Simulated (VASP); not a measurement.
# Al5Ni in VASP: a series of runs, part 3 of 3

VASP 6.6.1. The steps go on from the part before.

## (6) Single point, PBE

Input file INCAR:

```
PREC = Accurate
ENCUT = 520
EDIFF = 1E-6
ISMEAR = 0
SIGMA = 0.2
LREAL = False
LASPH = True
NELM = 100
ALGO = Fast
ISIF = 2
LWAVE = False
LCHARG = False
GGA = PE
NBANDS = 37
```

Input file KPOINTS:

```
Automatic mesh
0
Gamma
  6 4 4
```

Input file POSCAR:

```
Al5Ni
1.0
   -0.0044038330     -0.0269232371      3.9640305156
   -1.9788738819     -5.8828074604      0.0438659889
    7.7377716898      0.0590022445     -0.0119987153
Al Ni
10 2
Direct
    0.0014097098      0.6777447824      0.4178958773
    0.0035285323      0.6772574808      0.9176992492
   -0.0017100075      0.3227217288      0.0824021002
   -0.0039366394      0.3224557481      0.5823183596
    0.5036348931      0.6852834844      0.1700631406
    0.5029454714      0.6853565498      0.6701358887
    0.0000278545      1.0000660729      0.2499111247
    0.0000083087     -0.0000161983      0.7502242915
    0.4960049384      0.3148073338      0.3299542794
    0.4967641896      0.3144609122      0.8297898951
    0.5073592876     -0.0001073982     -0.0001004243
    0.4939634613     -0.0000304970      0.4997062182
```

Potentials or basis: VASP PAW PBE potentials, release 64 (Al, Ni).

The run is started by

```sh
> cat potpaw_PBE.64/Al/POTCAR potpaw_PBE.64/Ni/POTCAR > POTCAR
> mpirun -np 1 vasp_std > vasp.out
```

OUTCAR:

```text
PREC = Accurate
   ENCUT = 520
   EDIFF = 1E-6
   ISMEAR = 0
   LREAL = False
   LASPH = True
   NELM = 100
   ISIF = 2
   GGA = PE

 ion  position               nearest neighbor table
   1  0.001  0.678  0.418-   8 2.69   7 2.72  12 2.74  12 2.74   5 2.76   6 2.77   6 2.77   5 2.78
                             3 2.80   9 2.88   4 2.88   9 2.94
   2  0.004  0.677  0.918-   7 2.70  11 2.71   8 2.72   6 2.77   5 2.77  11 2.77   6 2.77   5 2.77
                             4 2.80  10 2.87   3 2.88  10 2.95
   3  0.998  0.323  0.082-   8 2.69   7 2.72  11 2.73  11 2.75   9 2.76  10 2.77  10 2.77   9 2.78
                             1 2.80   5 2.87   2 2.88   5 2.94
   4  0.996  0.322  0.582-   7 2.70  12 2.72   8 2.72  12 2.77  10 2.77   9 2.77  10 2.77   9 2.78
                             2 2.80   6 2.87   1 2.88   6 2.95
   5  0.504  0.685  0.170-  12 2.66  11 2.69   7 2.70   7 2.72   1 2.76   2 2.77   2 2.77   1 2.78
                             3 2.87  10 2.88   3 2.94   9 2.95
   6  0.503  0.685  0.670-  11 2.66  12 2.69   8 2.70   8 2.72   2 2.77   1 2.77   2 2.77   1 2.77
                             4 2.87   9 2.88  10 2.95   4 2.95
[... 1193 lines left out ...]

  FORCE on cell =-STRESS in cart. coord.  units (eV):
  Direction    XX          YY          ZZ          XY          YZ          ZX
  --------------------------------------------------------------------------------------
  -------------------------------------------------------------------------------------
  Total        0.1081728      0.0871642      0.0320774      0.0246040      0.0636156      0.0188601
  in kB        0.9630028      0.7759748      0.2855678      0.2190359      0.5663345      0.1679009
  external PRESSURE =       0.6748485 kB  Pullay stress =       0.0000000 kB

 VOLUME and BASIS-vectors are now :
 -----------------------------------------------------------------------------
  energy-cutoff  :      520.00
  volume of cell :      179.97
      direct lattice vectors                 reciprocal lattice vectors
    -0.004403833 -0.026923237  3.964030516     0.000377829  0.001754073  0.252280825
    -1.978873882 -5.882807460  0.043865989     0.001297790 -0.170432040 -0.001156113
     7.737771690  0.059002245 -0.011998715     0.129568287 -0.043585647 -0.000152085

 POSITION                                       TOTAL-FORCE (eV/Angst)
 -----------------------------------------------------------------------------------
      1.89241     -3.96242      0.03030         0.000701      0.009262     -0.002448
      5.76072     -3.93012      0.03268         0.002262      0.008962     -0.001482
     -0.00541     -1.92053      3.97042        -0.005602     -0.006006      0.002862
      3.86336     -1.88940      3.95558        -0.004523     -0.008215      0.003844
     -0.04240     -4.03492      2.02444         0.004140      0.007972     -0.001596
      3.82691     -4.00582      2.01571         0.004032      0.010644      0.000773
      1.93362      0.01436     -0.00289         0.000516      0.001556     -0.001596
      3.82622     -5.83845      0.03490        -0.002166     -0.000321     -0.000040
      1.92796     -1.84584      1.97603        -0.002541     -0.007931      0.003970
      5.79626     -1.81433      1.97303        -0.001737     -0.012899     -0.000637
      5.75610     -5.83684      2.04305         0.001386     -0.002867     -0.009391
      1.88562     -5.86644      1.99596         0.003530     -0.000157      0.005741
 -----------------------------------------------------------------------------------
    total drift:                                0.000025     -0.000009     -0.000242

  FREE ENERGIE OF THE ION-ELECTRON SYSTEM (eV)
  ---------------------------------------------------
  free  energy   TOTEN  =       -50.1930928355 eV

  energy  without entropy=      -50.0893344944  energy(sigma->0) =      -50.14121366
```

stdout:

```text
POSCAR found type information on POSCAR AlNi
 POSCAR found :  2 types and      12 ions
 scaLAPACK will be used
 LDA part: xc-table for (Slater+PW92), standard interpolation
 POSCAR, INCAR and KPOINTS ok, starting setup
 FFT: planning ... GRIDC
 FFT: planning ... GRID_SOFT
 FFT: planning ... GRID
 WAVECAR not read
 entering main loop
```

It took 16 min on 1 thread of Intel Xeon 8259CL, shared host; peak memory 0.44 GiB.

What came out:

```yaml
Free_energy: -50.1931 eV
Pressure: 0.1 GPa
Largest_force: 0.013 eV/Å
Band_gap_on_the_k_mesh: zero (bands 25 and 26 overlap by 2.15 eV)
```

Forces in eV/Å, atoms in the order of the input:
```
Al   0.001  0.009 -0.002
Al   0.002  0.009 -0.001
Al  -0.006 -0.006  0.003
Al  -0.005 -0.008  0.004
Al   0.004  0.008 -0.002
Al   0.004  0.011  0.001
Al   0.001  0.002 -0.002
Al  -0.002  0.000  0.000
Al  -0.003 -0.008  0.004
Al  -0.002 -0.013 -0.001
Ni   0.001 -0.003 -0.009
Ni   0.004  0.000  0.006
```

Stress tensor (GPa, compression positive):
```
0.10 0.02 0.02
0.02 0.08 0.06
0.02 0.06 0.03
```

Levels at points of the mesh, in eV from the Fermi level:
```
           k point  band 23  band 24  band 25  band 26  band 27  band 28
(0.00, 0.00, 0.00)    -0.18     0.14     0.23     0.63     1.35     1.71
(0.50, 0.00, 0.00)    -1.30    -0.88    -0.27     0.54     0.55     1.24
(0.00, 0.50, 0.00)    -0.30    -0.22     0.09     0.59     0.74     1.28
(0.50, 0.50, 0.00)    -0.52     0.12     0.27     0.28     0.36     0.53
(0.00, 0.00, 0.50)     0.29     0.29     1.41     1.43     2.48     2.49
(0.50, 0.00, 0.50)    -1.21    -1.21    -0.74    -0.74    -0.59    -0.57
(0.00, 0.50, 0.50)    -0.14    -0.13     0.12     0.13     0.66     0.66
(0.50, 0.50, 0.50)    -0.45    -0.45     0.22     0.22     0.55     0.56
```

Spin polarisation is off, so any magnetic state and its effect on volume and gap are missing.

## (7) Summary

| cell | k mesh | smearing | further INCAR settings | gap on the mesh (eV) | pressure (GPa) | largest force (eV/Å) |
| --- | --- | --- | --- | --- | --- | --- |
| a = 3.905, b = 6.218, c = 7.798 Å, angles 108.3, 90.0, 90.0°, 12 atoms, atomic positions A | 6 × 4 × 4 | gaussian 0.2 eV | ALGO = Fast; EDIFF = 1e-06; NBANDS = 37 | none | 0.2 | 0.04 |
| a = 6.218, b = 6.218, c = 3.905 Å, angles 90.0, 90.0, 143.5°, 6 atoms, atomic positions B | 10 × 10 × 10 | gaussian 0.1 eV | ALGO = Fast; EDIFF = 1e-07; NBANDS = 22 | none | 0.0 | 0.01 |
| a = 3.964, b = 6.207, c = 7.738 Å, angles 109.0, 90.2, 89.2°, 12 atoms, atomic positions C | 6 × 4 × 4 | gaussian 0.2 eV | ALGO = Fast; EDIFF = 1e-06; NBANDS = 37 | none | 0.1 | 0.01 |

Alike in all rows: task single point; level PBE; potentials or basis VASP PAW PBE potentials, release 64 (Al, Ni); no spin polarisation; cutoff (eV) 520.

Absolute energies hang on the potentials; compare differences alone.
